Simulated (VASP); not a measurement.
# Sn (Im-3m) in VASP: further runs, part 2 of 2

VASP 6.6.1. The steps go on from the part before.

## Step 4: Single point, PBE

This run uses another cell than the first one, of 27.58 Å³/atom.

INCAR reads:

```
SYSTEM = Sn
  PREC = Accurate
  ENCUT = 520
  EDIFF = 1E-7
  ISMEAR = -1
  SIGMA = 0.03
  LREAL = .False.
  LASPH = .True.
  NELM = 60
  ALGO = Normal
  ISIF = 2
  LWAVE = .False.
  LCHARG = .False.
  GGA = PE
  NBANDS = 13
```

KPOINTS reads:

```
Automatic mesh
0
Gamma
  15 15 15
  0 0 0
```

POSCAR reads:

```
Sn
1.0
   -1.9033686337      1.9033686337      1.9033686337
    1.9033686337     -1.9033686337      1.9033686337
    1.9033686337      1.9033686337     -1.9033686337
Sn
1
Direct
    0.0000000000      0.0000000000      0.0000000000
```

Potentials or basis: VASP PAW PBE potentials, release 64 (Sn_d).

Command:

```bash
$ cat potpaw_PBE.64/Sn_d/POTCAR > POTCAR
$ mpirun -np 1 vasp_std > vasp.out
```

OUTCAR:

```text
SYSTEM = Sn
   PREC = Accurate
   ENCUT = 520
   EDIFF = 1E-7
   ISMEAR = -1
   LREAL = .False.
   LASPH = .True.
   NELM = 60
   ISIF = 2
   GGA = PE

 ion  position               nearest neighbor table
   1  0.000  0.000  0.000-

  LATTYP: Found a body centered cubic cell.
 ALAT       =     3.8067372674

  Lattice vectors:

 A1 = (  -1.9033686337,   1.9033686337,   1.9033686337)
 A2 = (   1.9033686337,  -1.9033686337,   1.9033686337)
[... 563 lines left out ...]
     13      21.7172      0.00000

 [... further k-points ...]

------------------------ aborting loop because EDIFF is reached ----------------------------------------

  FORCE on cell =-STRESS in cart. coord.  units (eV):
  Direction    XX          YY          ZZ          XY          YZ          ZX
  --------------------------------------------------------------------------------------
  -------------------------------------------------------------------------------------
  Total       -0.0032154     -0.0032154     -0.0032154     -0.0000000      0.0000000      0.0000000
  in kB       -0.1867735     -0.1867735     -0.1867735     -0.0000000      0.0000000      0.0000000
  external PRESSURE =      -0.1867735 kB  Pullay stress =       0.0000000 kB

 VOLUME and BASIS-vectors are now :
 -----------------------------------------------------------------------------
  energy-cutoff  :      520.00
  volume of cell :       27.58
      direct lattice vectors                 reciprocal lattice vectors
    -1.903368634  1.903368634  1.903368634     0.000000000  0.262692151  0.262692151
     1.903368634 -1.903368634  1.903368634     0.262692151  0.000000000  0.262692151
     1.903368634  1.903368634 -1.903368634     0.262692151  0.262692151  0.000000000

 POSITION                                       TOTAL-FORCE (eV/Angst)
 -----------------------------------------------------------------------------------
      0.00000      0.00000      0.00000        -0.000000      0.000000      0.000000
 -----------------------------------------------------------------------------------
    total drift:                               -0.000000     -0.000000     -0.000000

  FREE ENERGIE OF THE ION-ELECTRON SYSTEM (eV)
  ---------------------------------------------------
  free  energy   TOTEN  =        -3.7716732233 eV

  energy  without entropy=       -3.7688863247  energy(sigma->0) =       -3.77027977
```

Run time: 32 s. Hardware: 1 thread of Intel Xeon Platinum 8259CL at 2.50GHz (Skylake/Cascade Lake), shared host; peak memory 0.18 GiB.

What came out:

```
Free energy            : -3.7717 eV
Pressure               : 0.0 GPa
Band gap on the k mesh : zero (bands 7 and 8 overlap by 10.25 eV)
```

Caveat: spin-orbit coupling is left out, which moves the levels of the heavy elements.

## Step 5: Single point, PBE (28.41 Å³/atom)

This run uses another cell than the first one, of 28.41 Å³/atom.

INCAR reads:

```
SYSTEM = Sn
PREC = Accurate
ENCUT = 520
EDIFF = 1E-6
ISMEAR = -1
SIGMA = 0.03
LREAL = .FALSE.
LASPH = .TRUE.
NELM = 60
ALGO = Normal
ISIF = 2
LWAVE = .FALSE.
LCHARG = .TRUE.
GGA = PE
LELF = .TRUE.
LVHAR = .TRUE.
NBANDS = 13
```

KPOINTS reads:

```
regular mesh
0
G
  15 15 15
  0 0 0
```

POSCAR reads:

```
Sn
1.0
   -1.9222150934      1.9222150934      1.9222150934
    1.9222150934     -1.9222150934      1.9222150934
    1.9222150934      1.9222150934     -1.9222150934
Sn
1
Direct
    0.0000000000      0.0000000000      0.0000000000
```

Command:

```bash
$ cat potpaw_PBE.64/Sn_d/POTCAR > POTCAR
$ mpirun -np 1 vasp_std > vasp.out
```

It took 30 s on 1 thread of Intel Xeon Platinum 8259CL at 2.50GHz (Skylake/Cascade Lake), shared host; peak memory 0.18 GiB.

Results (log left out):

```
Free energy            : -3.7686 eV
Pressure               : -1.3 GPa
Band gap on the k mesh : zero (bands 7 and 8 overlap by 9.89 eV)
```

Levels at points of the mesh, in eV from the Fermi level:
| k point | band 5 | band 6 | band 7 | band 8 | band 9 | band 10 |
| --- | --- | --- | --- | --- | --- | --- |
| (0.00, 0.00, 0.00) | -21.43 | -10.78 | 7.56 | 7.56 | 7.56 | 12.01 |

Caveat: spin-orbit coupling is left out, which moves the levels of the heavy elements.

## Step 6: Single point, PBE (29.24 Å³/atom)

This run uses another cell than the first one, of 29.24 Å³/atom.

INCAR reads:

```
ALGO = Normal
EDIFF = 1E-6
ENCUT = 520
GGA = PE
ISIF = 2
ISMEAR = -1
LASPH = T
LCHARG = F
LREAL = F
LWAVE = F
NBANDS = 13
NELM = 100
PREC = Accurate
SIGMA = 0.03
```

KPOINTS reads:

```
k-points
0
Gamma
  15 15 15
```

POSCAR reads:

```
Sn
1.0
   -1.9406990647      1.9406990647      1.9406990647
    1.9406990647     -1.9406990647      1.9406990647
    1.9406990647      1.9406990647     -1.9406990647
Sn
1
Direct
    0.0000000000      0.0000000000      0.0000000000
```

Potentials or basis: VASP PAW PBE potentials, release 64 (Sn_d).

Command:

```bash
$ cat potpaw_PBE.64/Sn_d/POTCAR > POTCAR
$ mpirun -np 1 vasp_std > vasp.out
```

It took 30 s on 1 thread of Intel Xeon Platinum 8259CL at 2.50GHz (Skylake/Cascade Lake), shared host; peak memory 0.18 GiB.

It converged, with:

```
Free energy            : -3.7595 eV
Pressure               : -2.4 GPa
Band gap on the k mesh : zero (bands 7 and 8 overlap by 9.54 eV)
```

Levels at points of the mesh, in eV from the Fermi level:
```tsv
k point	band 5	band 6	band 7	band 8	band 9	band 10
(0.00, 0.00, 0.00)	-21.42	-10.58	7.31	7.31	7.31	11.96
```

Caveat: spin-orbit coupling is left out, which moves the levels of the heavy elements.

## Step 7: Overview

```tsv
cell	gap on the mesh (eV)	pressure (GPa)
a = 3.230 Å, angles 109.5°, 1 atom	none	3.2
a = 3.263 Å, angles 109.5°, 1 atom	none	1.4
a = 3.297 Å, angles 109.5°, 1 atom	none	0.0
a = 3.329 Å, angles 109.5°, 1 atom	none	-1.3
a = 3.361 Å, angles 109.5°, 1 atom	none	-2.4
```

Alike in all rows: task single point; level PBE; potentials or basis VASP PAW PBE potentials, release 64 (Sn_d); no spin polarisation; k mesh 15 × 15 × 15; cutoff (eV) 520; smearing fermi-dirac 0.03 eV.

Caveats: spin-orbit coupling is left out, which moves the levels of the heavy elements; the cell stands under pressure (at least some runs).

Absolute energies hang on the potentials; compare differences alone.
